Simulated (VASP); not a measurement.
# Zr8O15 (a cell with a defect) in VASP: relaxation of the atoms with PBE

Aim: the relaxation of the atoms of Zr8O15 (a cell with a defect) with PBE.

Program: VASP 6.6.1. These are calculated values, not measurements. Logs are shortened: lines on timing, memory, paths and dates and some standing lists are left out, and cuts for length are marked.

## Step 1: The cell of the first run

The cell holds a defect, 23 atoms: a = 7.235 Å, b = 7.235 Å, c = 7.235 Å, α = 60.00°, β = 60.00°, γ = 60.00°.

## Step 2: Relaxation of the atoms, PBE (atoms taken out)

INCAR

```
PREC = Accurate ; ENCUT = 520
EDIFF = 1E-7 ; ISMEAR = 0
SIGMA = 0.01 ; LREAL = F
LASPH = T ; NELM = 120
ALGO = Normal ; ISIF = 2
LWAVE = F ; LCHARG = F
GGA = PE ; IBRION = 2
NSW = 65 ; EDIFFG = -0.025
GGA_COMPAT = F ; NELMIN = 4
KPAR = 2 ; NCORE = 2
```

KPOINTS

```
Automatic mesh
0
Gamma
  2 2 2
```

POSCAR

```
Zr8O15
1.0
   -5.1158283606      5.1158283606      0.0000000000
   -5.1158283606      0.0000000000      5.1158283606
    0.0000000000      5.1158283606      5.1158283606
Zr O
8 15
Direct
    1.0073277242      0.9952562843      0.4945776802
    0.5032680643      1.0003535100      0.5042634192
    1.0119872554      0.4823406036      0.4922704095
    0.9995858512      1.0188625571     -0.0039734528
    0.5000000000      0.5000000000      0.5000000000
    0.5000000000      1.0000000000      0.0000000000
    1.0000000000      0.5000000000      0.0000000000
    0.5000000000      0.5000000000      0.0000000000
    0.3750000000      0.8750000000      0.3750000000
    0.8750000000      0.3750000000      0.3750000000
    0.8750000000      0.8750000000      0.8750000000
    0.3750000000      0.3750000000      0.3750000000
    0.3750000000      0.8750000000      0.8750000000
    0.8750000000      0.3750000000      0.8750000000
    0.3750000000      0.3750000000      0.8750000000
    0.6250000000      0.6250000000      0.1250000000
    0.1234375073      0.6318059644      0.1236688693
    0.6170153561      0.1227039165      0.1314730686
    0.6176707047      0.6244766846      0.6388770742
    0.1198563368      0.1166349339      0.1412516271
    0.1233113018      0.6120648877      0.6249177595
    0.6326987482      0.1326389485      0.6294858875
    0.1250000000      0.1250000000      0.6250000000
```

Potentials or basis: VASP PAW PBE potentials, release 64 (Zr_sv, O).

The run is started by

```console
$ cat potpaw_PBE.64/Zr_sv/POTCAR potpaw_PBE.64/O/POTCAR > POTCAR
$ mpirun -np 4 vasp_std > vasp.out
```

OUTCAR:

```text
PREC = Accurate
   ENCUT = 520
   EDIFF = 1E-7
   ISMEAR = 0
   LREAL = F
   LASPH = T
   NELM = 120
   ISIF = 2
   GGA = PE
   IBRION = 2
   NSW = 65
   EDIFFG = -0.025
   NELMIN = 4

 ion  position               nearest neighbor table
   1  0.007  0.995  0.495-  20 2.09   9 2.17  22 2.22  23 2.23  10 2.24  11 2.25  21 2.26   3 3.53
                             4 3.55   6 3.57   5 3.57   2 3.59   7 3.62   7 3.62   2 3.64   5 3.66
   2  0.503  0.000  0.504-  13 2.19  18 2.20  12 2.21  19 2.22  23 2.23   9 2.26  22 2.29   3 3.52
                             6 3.57   5 3.59   1 3.59   4 3.60   8 3.60   8 3.63   4 3.64   1 3.64
   3  0.012  0.482  0.492-  23 2.11  10 2.14  12 2.15  17 2.18  21 2.21  14 2.26  19 2.34   4 3.51
                             2 3.52   1 3.53   7 3.54   8 3.55   5 3.61   5 3.63   8 3.69   7 3.70
   4  1.000  0.019  0.996-  14 2.10  20 2.15  23 2.20  13 2.22  18 2.26  17 2.29  11 2.30   7 3.50
                             3 3.51   8 3.55   1 3.55   6 3.57   2 3.60   2 3.64   6 3.67   1 3.69
   5  0.500  0.500  0.500-  22 2.17  10 2.22  12 2.22  15 2.22  16 2.22   9 2.22  21 2.23  19 2.25
                             1 3.57   2 3.59   3 3.61   8 3.62   6 3.62   7 3.62   8 3.62   6 3.62
   6  0.500  0.000  0.000-  22 2.19  18 2.19  13 2.22  15 2.22  16 2.22   9 2.22  11 2.22  20 2.25
                             4 3.57   1 3.57   2 3.57   5 3.62   5 3.62   7 3.62   8 3.62   8 3.62
   7  0.000  0.500  0.000-  10 2.22  11 2.22  14 2.22  15 2.22  16 2.22  21 2.22  17 2.24  20 2.27
                             4 3.50   3 3.54   1 3.62   5 3.62   8 3.62   6 3.62   5 3.62   6 3.62
   8  0.500  0.500  0.000-  19 2.13  13 2.22  14 2.22  15 2.22  16 2.22  12 2.22  17 2.22  18 2.23
                             3 3.55   4 3.55   2 3.60   7 3.62   5 3.62   6 3.62   5 3.62   6 3.62
   9  0.375  0.875  0.375-   1 2.17   5 2.22   6 2.22   2 2.26
  10  0.875  0.375  0.375-   3 2.14   5 2.22   7 2.22   1 2.24
  11  0.875  0.875  0.875-   6 2.22   7 2.22   1 2.25   4 2.30
  12  0.375  0.375  0.375-   3 2.15   2 2.21   5 2.22   8 2.22
  13  0.375  0.875  0.875-   2 2.19   6 2.22   8 2.22   4 2.22
  14  0.875  0.375  0.875-   4 2.10   7 2.22   8 2.22   3 2.26
  15  0.375  0.375  0.875-   5 2.22   6 2.22   7 2.22   8 2.22
  16  0.625  0.625  0.125-   5 2.22   6 2.22   7 2.22   8 2.22
  17  0.123  0.632  0.124-   3 2.18   8 2.22   7 2.24   4 2.29
  18  0.617  0.123  0.131-   6 2.19   2 2.20   8 2.23   4 2.26
  19  0.618  0.624  0.639-   8 2.13   2 2.22   5 2.25   3 2.34
  20  0.120  0.117  0.141-   1 2.09   4 2.15   6 2.25   7 2.27
  21  0.123  0.612  0.625-   3 2.21   7 2.22   5 2.23   1 2.26
  22  0.633  0.133  0.629-   5 2.17   6 2.19   1 2.22   2 2.29
  23  0.125  0.125  0.625-   3 2.11   4 2.20   1 2.23   2 2.23

  LATTYP: Found a face centered cubic cell.
 ALAT       =    10.2316567212

  Lattice vectors:

 A1 = (  -5.1158283606,   5.1158283606,   0.0000000000)
 A2 = (  -5.1158283606,   0.0000000000,   5.1158283606)
 A3 = (   0.0000000000,   5.1158283606,   5.1158283606)

Analysis of symmetry for initial positions (statically):
=====================================================================
 Subroutine PRICEL returns:
[... 182 lines left out ...]
  energy-cutoff  :      520.00
  volume of cell :      267.78
 maximum number of plane-waves:      7239
 NGX is ok and might be reduce to    54

--------------------------------------- Ionic step        1  -------------------------------------------

 number of electron     185.9999966 magnetization

 Free energy of the ion-electron system (eV)
  ---------------------------------------------------
  ext. energy  EPLUGINS =         0.00000000
  ---------------------------------------------------
  free energy    TOTEN  =      -217.29347297 eV

  energy without entropy =     -217.29347297  energy(sigma->0) =     -217.29347297

------------------------ aborting loop because EDIFF is reached ----------------------------------------

  FORCE on cell =-STRESS in cart. coord.  units (eV):
  Direction    XX          YY          ZZ          XY          YZ          ZX
  --------------------------------------------------------------------------------------
  -------------------------------------------------------------------------------------
  Total        0.1751259      0.3920698      0.9661101      0.9005698      0.8418658      0.8142547
  in kB        1.0478115      2.3458273      5.7804188      5.3882788      5.0370418      4.8718393
  external PRESSURE =       3.0580192 kB  Pullay stress =       0.0000000 kB
[... 152 lines left out ...]
  FREE ENERGIE OF THE ION-ELECTRON SYSTEM (eV)
  ---------------------------------------------------
  free  energy   TOTEN  =      -217.6734507432 eV

  energy  without entropy=     -217.6734507432  energy(sigma->0) =     -217.67345074

[... ionic steps 4 to 61 ...]

--------------------------------------- Ionic step       62  -------------------------------------------

 number of electron     186.0000003 magnetization

------------------------ aborting loop because EDIFF is reached ----------------------------------------
[... 109 lines left out ...]
--------------------------------------- Ionic step       64  -------------------------------------------

 number of electron     186.0000002 magnetization

 Free energy of the ion-electron system (eV)
  ---------------------------------------------------
  ext. energy  EPLUGINS =         0.00000000
  ---------------------------------------------------
  free energy    TOTEN  =      -218.43992565 eV

  energy without entropy =     -218.43992565  energy(sigma->0) =     -218.43992565

 E-fermi :   9.3334     XC(G=0): -11.5578

 val. band max:        9.2447984503   @ k =   0.5000   0.5000   0.5000
 cond. band min:      10.2499945868   @ k =   0.0000   0.0000   0.0000
 fundamental gap:      1.0051961365
 Fermi energy:         9.3334137344

 k-point     1 :       0.0000    0.0000    0.0000
  band No.  band energies     occupation
      1     -41.3765      2.00000
      2     -41.3253      2.00000
      3     -41.3099      2.00000
      4     -41.1865      2.00000
      5     -40.9155      2.00000
      6     -40.8774      2.00000
[... 853 lines left out ...]
    104      11.4987      0.00000
    105      11.5603      0.00000
 [bands above 105 left out]

------------------------ aborting loop because EDIFF is reached ----------------------------------------

  FORCE on cell =-STRESS in cart. coord.  units (eV):
  Direction    XX          YY          ZZ          XY          YZ          ZX
  --------------------------------------------------------------------------------------
  -------------------------------------------------------------------------------------
  Total        2.6977958     11.9296756      2.7211826     -0.1493895     -0.1530590     -0.7163321
  in kB       16.1414208     71.3774986     16.2813487     -0.8938257     -0.9157807     -4.2859503
  external PRESSURE =      34.6000894 kB  Pullay stress =       0.0000000 kB
[... 38 lines left out ...]
  FREE ENERGIE OF THE ION-ELECTRON SYSTEM (eV)
  ---------------------------------------------------
  free  energy   TOTEN  =      -218.4399256539 eV

  energy  without entropy=     -218.4399256539  energy(sigma->0) =     -218.43992565

 reached required accuracy - stopping structural energy minimisation
```

OSZICAR:

```text
N       E                     dE             d eps       ncg     rms          rms(c)
DAV:   1     0.191704813158E+04    0.19170E+04   -0.10445E+05  1776   0.171E+03
DAV:   2    -0.810599932172E+02   -0.19981E+04   -0.19381E+04  2088   0.488E+02
DAV:   3    -0.252108398227E+03   -0.17105E+03   -0.16997E+03  2208   0.135E+02
DAV:   4    -0.264273448900E+03   -0.12165E+02   -0.12147E+02  2928   0.295E+01
[... 664 lines left out ...]
DAV:   2    -0.218438311379E+03   -0.60152E-03   -0.68189E-03  2088   0.297E-01    0.607E-02
DAV:   3    -0.218438291552E+03    0.19827E-04   -0.27915E-04  2816   0.488E-02    0.360E-02
DAV:   4    -0.218438280021E+03    0.11531E-04   -0.89039E-05  2088   0.346E-02    0.999E-03
DAV:   5    -0.218438279945E+03    0.76066E-07   -0.15420E-05  2184   0.146E-02    0.601E-03
DAV:   6    -0.218438280205E+03   -0.25998E-06   -0.30450E-06  2056   0.510E-03    0.366E-03
DAV:   7    -0.218438280115E+03    0.89374E-07
```

Wall time 52 min (4 MPI ranks of AMD EPYC 7R43 (Zen 3), shared host); peak memory 0.3 GiB.

What came out:

| Item | Value |
| --- | --- |
| Free energy | -218.4399 eV |
| Energy gained by relaxing | 49.8 meV/atom |
| Ionic steps | 64 |
| Pressure after relaxing | 3.5 GPa |
| Largest force after relaxing | 0.022 eV/Å |
| Band gap on the k mesh | 1.01 eV |

Forces in eV/Å, atoms in the order of the input:
```
Zr   0.008 -0.011 -0.005
Zr   0.003  0.003  0.010
Zr  -0.008  0.001  0.005
Zr   0.001  0.006  0.013
Zr   0.005  0.001 -0.008
Zr   0.005  0.011 -0.008
Zr   0.008 -0.009 -0.005
Zr  -0.001  0.005 -0.001
O    0.000 -0.005 -0.004
O    0.004  0.016  0.005
O   -0.007 -0.006  0.005
O   -0.016  0.002 -0.015
O   -0.004 -0.006  0.005
O    0.004 -0.006  0.002
O   -0.012 -0.004 -0.001
O   -0.007 -0.007  0.000
O   -0.012 -0.010 -0.002
O    0.012 -0.006  0.009
O    0.014  0.002 -0.001
O   -0.002  0.005  0.006
O    0.007  0.005  0.000
O    0.011  0.012 -0.003
O   -0.011  0.001 -0.008
```

Step by step:
```csv
step,energy change (eV),largest force (eV/Å),pressure (GPa)
1,0.0000,1.5334,0.31
3,-0.3800,0.8597,-0.47
5,-0.5131,0.4284,-0.61
7,-0.5597,0.3115,-0.55
9,-0.5794,0.1766,-0.50
11,-0.6175,0.3835,-0.32
13,-0.6202,0.4676,-0.23
15,-0.6335,0.4963,-0.14
17,-0.6903,0.6153,0.38
19,-0.7411,1.1416,1.66
21,-0.7829,1.2241,2.71
23,-0.9278,0.6525,2.40
25,-0.9681,0.7118,2.31
27,-1.0496,0.4894,2.50
29,-1.0916,0.2048,2.60
31,-1.1023,0.1368,2.65
33,-1.1061,0.0896,2.71
35,-1.1098,0.0783,2.83
37,-1.1126,0.1184,2.92
39,-1.1163,0.1125,3.01
41,-1.1240,0.1277,3.26
43,-1.1262,0.1639,3.38
45,-1.1304,0.1487,3.82
47,-1.1343,0.0938,3.63
49,-1.1387,0.0648,3.61
51,-1.1416,0.0748,3.56
53,-1.1433,0.0456,3.49
55,-1.1438,0.0557,3.46
57,-1.1444,0.0442,3.46
59,-1.1448,0.0472,3.44
61,-1.1455,0.0447,3.44
63,-1.1461,0.0414,3.45
64,-1.1465,0.0222,3.46
```

Final structure:
```cif
data_structure
_symmetry_space_group_name_H-M 'P 1'
_symmetry_Int_Tables_number 1
_cell_length_a 7.2349
_cell_length_b 7.2349
_cell_length_c 7.2349
_cell_angle_alpha 60.000
_cell_angle_beta 60.000
_cell_angle_gamma 60.000
_cell_volume 267.78
loop_
_atom_site_label
_atom_site_type_symbol
_atom_site_fract_x
_atom_site_fract_y
_atom_site_fract_z
_atom_site_occupancy
Zr1 Zr 0.00182 0.00206 0.50077 1
Zr2 Zr 0.52002 0.99531 0.48967 1
Zr3 Zr 0.00184 0.49551 0.50099 1
Zr4 Zr 0.99991 0.99869 0.00283 1
Zr5 Zr 0.49896 0.50345 0.49450 1
Zr6 Zr 0.49912 0.99865 0.99787 1
Zr7 Zr 0.99575 0.50231 0.00011 1
Zr8 Zr 0.49917 0.50486 0.99791 1
O1 O 0.39724 0.85496 0.39907 1
O2 O 0.85483 0.39852 0.34867 1
O3 O 0.89170 0.84652 0.90326 1
O4 O 0.39627 0.34913 0.40004 1
O5 O 0.35781 0.89798 0.84646 1
O6 O 0.89248 0.35867 0.90265 1
O7 O 0.34923 0.39798 0.85453 1
O8 O 0.59319 0.64758 0.11161 1
O9 O 0.14460 0.61822 0.15087 1
O10 O 0.60865 0.14408 0.10402 1
O11 O 0.65111 0.60831 0.64345 1
O12 O 0.14448 0.08621 0.15086 1
O13 O 0.09792 0.65607 0.59069 1
O14 O 0.65114 0.09799 0.64322 1
O15 O 0.08393 0.14909 0.61777 1
```

Caveat: the k points lie up to 0.53 Å⁻¹ apart; the cell differs from its parent crystal (atoms taken out).
